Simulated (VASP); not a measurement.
# Cu3O2 (I4/mmm) in VASP: a series of runs

Aim: see how the results for Cu3O2 move with the level of theory and the settings. Levels: PBEsol, PBE+U. Tasks: single point.

Program: VASP 6.6.1. These are calculated values, not measurements. Logs are shortened: lines on timing, memory, paths and dates and some standing lists are left out, and cuts for length are marked.

### 1 The cell of the first run

It takes space group I4/mmm (No. 139, tetragonal). The conventional cell has a = 4.046 Å, b = 4.046 Å, c = 7.274 Å, α = 90.00°, β = 90.00°, γ = 90.00°. Within 2.8 Å of Cu (site symmetry 4/mmm) lie 4 O at 2.02 Å and 8 Cu at 2.72 Å. Cu (site symmetry -4m2) has 2 O at 1.82 Å within 2.4 Å. Within 2.4 Å of O (site symmetry mmm) lie 4 Cu at 1.82 to 2.02 Å.

### 2 Single point, PBEsol

Contents of INCAR:

```
SYSTEM = Cu3O2
  ALGO = Normal
  EDIFF = 1E-6
  ENCUT = 820
  GGA = PS
  GGA_COMPAT = .False.
  ISIF = 2
  ISMEAR = -1
  LASPH = .True.
  LCHARG = .False.
  LREAL = .False.
  LWAVE = .False.
  NBANDS = 42
  NELM = 120
  PREC = Accurate
  SIGMA = 0.05
```

Contents of KPOINTS:

```
k-points
0
Gamma
  8 8 8
  0 0 0
```

Contents of POSCAR:

```
Cu3O2
1.0
   -2.0229820000      2.0229820000      3.6368808300
    2.0229820000     -2.0229820000      3.6368808300
    2.0229820000      2.0229820000     -3.6368808300
Cu O
3 2
Direct
    0.0000000000      0.0000000000      0.0000000000
    0.7500000000      0.2500000000      0.5000000000
    0.2500000000      0.7500000000      0.5000000000
    0.5000000000      0.0000000000      0.5000000000
    0.0000000000      0.5000000000      0.5000000000
```

Potentials or basis: VASP PAW PBE potentials, release 64 (Cu_sv_GW, O).

On the command line:

```console
$ cat potpaw_PBE.64/Cu_sv_GW/POTCAR potpaw_PBE.64/O/POTCAR > POTCAR
$ mpirun -np 1 vasp_std > vasp.out
```

OUTCAR:

```text
SYSTEM = Cu3O2
   EDIFF = 1E-6
   ENCUT = 820
   GGA = PS
   ISIF = 2
   ISMEAR = -1
   LASPH = .True.
   LREAL = .False.
   NELM = 120
   PREC = Accurate

 ion  position               nearest neighbor table
   1  0.000  0.000  0.000-   4 2.02   5 2.02   5 2.02   4 2.02
   2  0.750  0.250  0.500-   4 1.82   5 1.82
   3  0.250  0.750  0.500-   4 1.82   5 1.82
   4  0.500  0.000  0.500-   2 1.82   3 1.82   1 2.02   1 2.02
   5  0.000  0.500  0.500-   2 1.82   3 1.82   1 2.02   1 2.02

  LATTYP: Found a body centered tetragonal cell.
 ALAT       =     4.0459640000
 C/A-ratio  =     1.7977821009

  Lattice vectors:

 A1 = (  -2.0229820000,   2.0229820000,   3.6368808300)
 A2 = (   2.0229820000,  -2.0229820000,   3.6368808300)
 A3 = (   2.0229820000,   2.0229820000,  -3.6368808300)

Analysis of symmetry for initial positions (statically):
=====================================================================
 Subroutine PRICEL returns:
 Original cell was already a primitive cell.

 Routine SETGRP: Setting up the symmetry group for a
 body centered tetragonal supercell.

 Subroutine GETGRP returns: Found 16 space group operations
 (whereof 16 operations were pure point group operations)
 out of a pool of 16 trial point group operations.

The static configuration has the point symmetry D_4h.

Analysis of symmetry for dynamics (positions and initial velocities):
=====================================================================
 Subroutine PRICEL returns:
 Original cell was already a primitive cell.

 Routine SETGRP: Setting up the symmetry group for a
 body centered tetragonal supercell.

 Subroutine GETGRP returns: Found 16 space group operations
 (whereof 16 operations were pure point group operations)
 out of a pool of 16 trial point group operations.

The dynamic configuration has the point symmetry D_4h.

 Subroutine INISYM returns: Found 16 space group operations
 (whereof 16 operations are pure point group operations),
 and found     1 'primitive' translations

----------------------------------------------------------------------------------------

                                     Primitive cell

  volume of cell :      59.5351

  direct lattice vectors                    reciprocal lattice vectors
    -2.022982000  2.022982000  3.636880830     0.000000000  0.247159886  0.137480446
[... 92 lines left out ...]
   EDIFF  = 0.1E-05   stopping-criterion for ELM
   LREAL  =      F    real-space projection
   EDIFFG = 0.1E-04   stopping-criterion for IOM
   NSW    =      0    number of steps for IOM
   IBRION =     -1    ionic relax: 0-MD 1-quasi-New 2-CG
   NFREE  =      0    steps in history (QN), initial steepest desc. (CG)
   ISIF   =      2    stress and relaxation
   ISYM   =      2    0-nonsym 1-usesym 2-fastsym
   POTIM  = 0.5000    time-step for ionic-motion
   TEBEG  =    0.0;   TEEND  =   0.0 temperature during run
   PSTRESS=    0.0 pullay stress
   NELECT =      69.0000    total number of electrons
   NUPDOWN=      -1.0000    fix difference up-down
   EMIN   =  10.00;   EMAX   =-10.00  energy-range for DOS
   EFERMI =   0.00;   METHOD = LEGACY
   ISMEAR =    -1;   SIGMA  =   0.05  broadening in eV -4-tet -1-fermi 0-gaus
   EFERMI_NEDOS =   21; number of points for ismear=-14 and -15
   IALGO  =     38    algorithm
   IMIX   =      4    mixing-type and parameters
     AMIX     =   0.40;   BMIX     =  1.00
     AMIX_MAG =   1.60;   BMIX_MAG =  1.00
  volume/ion in A,a.u.               =      11.91        80.35
  Fermi-wavevector in a.u.,A,eV,Ry     =   1.719624  3.249618 40.233879  2.957107
  Thomas-Fermi vector in A             =   2.796216
   LORBIT       =      0    0 simple, 1 ext, 2 COOP (PROOUT), +10 PAW based schemes
   GGA     = PS    functional components
   LHFCALC =     F    Hartree Fock is set to
   AEXX    =    0.0000 exact exchange contribution
   IVDW    =     0    specifies the selected vdW correction
   LEPSILON=     F    determine dielectric tensor
   LRPA    =     F    only Hartree local field effects (RPA)
 non-spin polarized calculation
  energy-cutoff  :      820.00
  volume of cell :       59.54
 maximum number of plane-waves:      3199
 NGX is ok and might be reduce to    48

 number of electron      69.0000002 magnetization

 Free energy of the ion-electron system (eV)
  ---------------------------------------------------
  ext. energy  EPLUGINS =         0.00000000
  ---------------------------------------------------
  free energy    TOTEN  =       -25.22227345 eV

  energy without entropy =      -25.20216845  energy(sigma->0) =      -25.21222095

 E-fermi :   4.3331     XC(G=0): -11.8463

 val. band max:        4.3186746289   @ k =  -0.1250  -0.2500   0.1250
 cond. band min:       4.3643079706   @ k =   0.1250   0.1250   0.1250
 fundamental gap:      0.0456333417
 Fermi energy:         4.3331269656

 k-point     1 :       0.0000    0.0000    0.0000
  band No.  band energies     occupation
      1    -107.8183      2.00000
      2    -107.5860      2.00000
      3    -107.5840      2.00000
      4     -65.3625      2.00000
      5     -65.3625      2.00000
      6     -65.3418      2.00000
[... 1069 lines left out ...]
     41      14.2871      0.00000
     42      16.8680      0.00000

 [... further k-points ...]

------------------------ aborting loop because EDIFF is reached ----------------------------------------

  FORCE on cell =-STRESS in cart. coord.  units (eV):
  Direction    XX          YY          ZZ          XY          YZ          ZX
  --------------------------------------------------------------------------------------
  -------------------------------------------------------------------------------------
  Total       -1.8280371     -1.8280371     -1.7954830      0.0000000      0.0000000      0.0000000
  in kB      -49.1951735    -49.1951735    -48.3190935      0.0000000      0.0000000      0.0000000
  external PRESSURE =     -48.9031468 kB  Pullay stress =       0.0000000 kB

 VOLUME and BASIS-vectors are now :
 -----------------------------------------------------------------------------
  energy-cutoff  :      820.00
  volume of cell :       59.54
      direct lattice vectors                 reciprocal lattice vectors
    -2.022982000  2.022982000  3.636880830     0.000000000  0.247159886  0.137480446
     2.022982000 -2.022982000  3.636880830     0.247159886  0.000000000  0.137480446
     2.022982000  2.022982000 -3.636880830     0.247159886  0.247159886  0.000000000

 POSITION                                       TOTAL-FORCE (eV/Angst)
 -----------------------------------------------------------------------------------
      0.00000      0.00000      0.00000         0.000000     -0.000000      0.000000
      0.00000      2.02298      1.81844        -0.000000      0.000000     -0.000000
      2.02298      0.00000      1.81844         0.000000     -0.000000     -0.000000
      0.00000      2.02298      0.00000         0.000000     -0.000000      0.000000
      2.02298      0.00000      0.00000         0.000000     -0.000000      0.000000
 -----------------------------------------------------------------------------------
    total drift:                                0.000000     -0.000000      0.000000

  FREE ENERGIE OF THE ION-ELECTRON SYSTEM (eV)
  ---------------------------------------------------
  free  energy   TOTEN  =       -25.2222734506 eV

  energy  without entropy=      -25.2021684462  energy(sigma->0) =      -25.21222095
```

It took 5.8 min on 1 thread of AMD EPYC 9R45 (Zen 5), shared host; peak memory 0.46 GiB.

Results:

| Property | Result |
| --- | --- |
| Free energy | -25.2223 eV |
| Pressure | -4.9 GPa |
| Band gap on the k mesh | zero (an odd number of electrons rules out a gap without spin polarisation) |

Caveat: the cell stands under tension; the PAW data sets were made with another functional, which shifts forces and pressure a little. With open d or f shells a metallic result of PBEsol can be an artefact of self-interaction; +U or a hybrid may open a gap.

### 3 Single point, PBE+U

This run uses another cell than the first one, of 12.03 Å³/atom.

Contents of INCAR:

```
ALGO = Normal
EDIFF = 1E-6
ENCUT = 520
GGA = PE
ISIF = 2
ISMEAR = -1
LASPH = True
LCHARG = False
LDAU = True
LDAUJ = 0 0
LDAUL = 2 -1
LDAUPRINT = 1
LDAUTYPE = 2
LDAUU = 1 0
LMAXMIX = 4
LREAL = False
LWAVE = False
NBANDS = 30
NELM = 150
PREC = Accurate
SIGMA = 0.05
```

Contents of KPOINTS:

```
k-points
0
Gamma
  9 9 9
```

POSCAR: that of step 2 with these lines changed.

```diff
@@ -2,5 +2,5 @@
 1.0
-   -2.0229820000      2.0229820000      3.6368808300
-    2.0229820000     -2.0229820000      3.6368808300
-    2.0229820000      2.0229820000     -3.6368808300
+   -2.0229820000      2.0229820000      3.6736170000
+    2.0229820000     -2.0229820000      3.6736170000
+    2.0229820000      2.0229820000     -3.6736170000
 Cu O
```

Potentials or basis: VASP PAW PBE potentials, release 64 (Cu, O).

On the command line:

```console
$ cat potpaw_PBE.64/Cu/POTCAR potpaw_PBE.64/O/POTCAR > POTCAR
$ mpirun -np 1 vasp_std > vasp.out
```

It took 2.3 min on 1 thread of Intel Xeon 8481C, shared host; peak memory 0.27 GiB.

Results (log left out):

```
Free energy            : -21.6617 eV
Pressure               : 1.1 GPa
Band gap on the k mesh : zero (an odd number of electrons rules out a gap without spin polarisation)
```

Stress tensor (GPa, compression positive):
```
1.02 0.00 0.00
0.00 1.02 0.00
0.00 0.00 1.21
```

Levels at points of the mesh, in eV from the Fermi level:
```csv
k point,band 20,band 21,band 22,band 23,band 24,band 25,band 26,band 27
"(0.00, 0.00, 0.00)",-1.62,-0.83,-0.83,0.42,0.52,5.31,5.31,7.13
```

Eigenvalues of the final occupation matrices:
```csv
site,spin,trace,eigenvalues
site 1 d,1,4.60,0.83 0.90 0.95 0.95 0.97
site 1 d,2,4.60,0.83 0.90 0.95 0.95 0.97
site 2 d,1,4.63,0.83 0.94 0.94 0.95 0.95
site 2 d,2,4.63,0.83 0.94 0.94 0.95 0.95
site 3 d,1,4.63,0.83 0.94 0.94 0.95 0.95
site 3 d,2,4.63,0.83 0.94 0.94 0.95 0.95
```

Caveat: U without spin polarisation on a metal has little footing.

### 4 Single point, PBE+U

This run uses another cell than the first one, of 12.03 Å³/atom.

Contents of INCAR:

```
PREC = Accurate ; ENCUT = 520
EDIFF = 1E-6 ; ISMEAR = -1
SIGMA = 0.05 ; LREAL = False
LASPH = True ; NELM = 150
ALGO = Normal ; ISIF = 2
LWAVE = False ; LCHARG = False
LMAXMIX = 4 ; LDAU = True
LDAUTYPE = 2 ; LDAUL = 2 -1
LDAUU = 6 0 ; LDAUJ = 0 0
LDAUPRINT = 1 ; GGA = PE
NBANDS = 30
```

Contents of KPOINTS:

```
regular mesh
0
Gamma
  9 9 9
```

POSCAR is that of step 3.

On the command line:

```console
$ cat potpaw_PBE.64/Cu/POTCAR potpaw_PBE.64/O/POTCAR > POTCAR
$ mpirun -np 1 vasp_std > vasp.out
```

It took 2.5 min on 1 thread of Intel Xeon 8481C, shared host; peak memory 0.27 GiB.

Results (log left out):

| Item | Value |
| --- | --- |
| Free energy | -17.0341 eV |
| Pressure | -1.2 GPa |
| Band gap on the k mesh | zero (an odd number of electrons rules out a gap without spin polarisation) |

Stress tensor (GPa, compression positive):
```
-0.50  0.00  0.00
 0.00 -0.50  0.00
 0.00  0.00 -2.65
```

Levels at points of the mesh, in eV from the Fermi level:
```
           k point  band 20  band 21  band 22  band 23  band 24  band 25  band 26  band 27
(0.00, 0.00, 0.00)    -2.02    -0.95    -0.95     0.48     0.67     5.89     5.89     7.78
```

Eigenvalues of the final occupation matrices:
```tsv
site	spin	trace	eigenvalues
site 1 d	1	4.68	0.85 0.92 0.97 0.97 0.98
site 1 d	2	4.68	0.85 0.92 0.97 0.97 0.98
site 2 d	1	4.71	0.87 0.95 0.95 0.97 0.97
site 2 d	2	4.71	0.87 0.95 0.95 0.97 0.97
site 3 d	1	4.71	0.87 0.95 0.95 0.97 0.97
site 3 d	2	4.71	0.87 0.95 0.95 0.97 0.97
```

Caveat: U without spin polarisation on a metal has little footing.

### 5 Overview

```tsv
level	potentials or basis	U	cell	k mesh	cutoff (eV)	gap on the mesh (eV)	pressure (GPa)
PBEsol	VASP PAW PBE potentials, release 64 (Cu_sv_GW, O)	-	a = 4.627 Å, angles 128.2, 128.2, 76.4°, 5 atoms	8 × 8 × 8	820	none	-4.9
PBE+U	VASP PAW PBE potentials, release 64 (Cu, O)	Cu d U = 1.0 eV	a = 4.656 Å, angles 128.5, 128.5, 75.8°, 5 atoms	9 × 9 × 9	520	none	1.1
PBE+U	VASP PAW PBE potentials, release 64 (Cu, O)	Cu d U = 6.0 eV	a = 4.656 Å, angles 128.5, 128.5, 75.8°, 5 atoms	9 × 9 × 9	520	none	-1.2
```

Alike in all rows: task single point; no spin polarisation; smearing fermi-dirac 0.05 eV.

Caveats: U without spin polarisation on a metal has little footing (at least some runs); the cell stands under tension (at least some runs); the PAW data sets were made with another functional, which shifts forces and pressure a little (at least some runs).

Total energies depend on the potentials used, so only differences within one code and one set of settings carry meaning.

The gap in the log of VASP goes by the Fermi energy; the results here count the filled bands.